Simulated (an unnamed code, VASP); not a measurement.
**One calculation of Mo, two programs**

```
CELL_PARAMETERS angstrom
2.73737 0.00000 0.00000
-0.91246 2.58081 0.00000
0.00000 0.00000 24.94020
ATOMIC_POSITIONS crystal
Mo 0.00000 0.00000 0.32452
Mo 0.50000 0.50000 0.40987
Mo 0.00000 0.00000 0.50000
Mo 0.50000 0.50000 0.59013
Mo 0.00000 0.00000 0.67548
```

Alike in both runs: functional PBE; k mesh 13 × 13 × 1; occupations fermi-dirac, width 0.1 eV; no spin polarisation.

The unnamed code relaxed the structure, and its values are those at the end. VASP's run is a single point on that final structure, the one shown.

|  | VASP | unnamed code |
| --- | --- | --- |
| version | VASP 6.6.1 | unnamed code |
| potentials or method | VASP PAW PBE potentials, release 64 (Mo_sv), cutoff 520 eV | all-electron LAPW, scalar-relativistic |

```csv
,VASP,unnamed code,unnamed code less VASP
rms of the force components (eV/Å),0.011,0.001,-0.0107
```

The unnamed code ran all-electron here, and VASP with PAW potentials.

Cost of the runs:

|  | unnamed code | VASP |
| --- | --- | --- |
| wall time | 197 s | not given |
| run on | 2 threads | 1 core |
| processor | Intel Xeon Platinum 8488C (Sapphire Rapids) | Intel Xeon Platinum 8124M (Skylake/Cascade Lake) |
| launch command | `dft run input.yaml --threads 2 --pin off --max-ram 4096MiB --backend cpu --events-out ev --progress --plain --runs-dir out` | `mpirun -np 1 vasp_std > vasp.out` |

Each time is that of a single run on a shared host, so it is rough. The unnamed code's time covers its whole relaxation, of 2 steps. The unnamed code was a development build. These times show the scale of the cost.
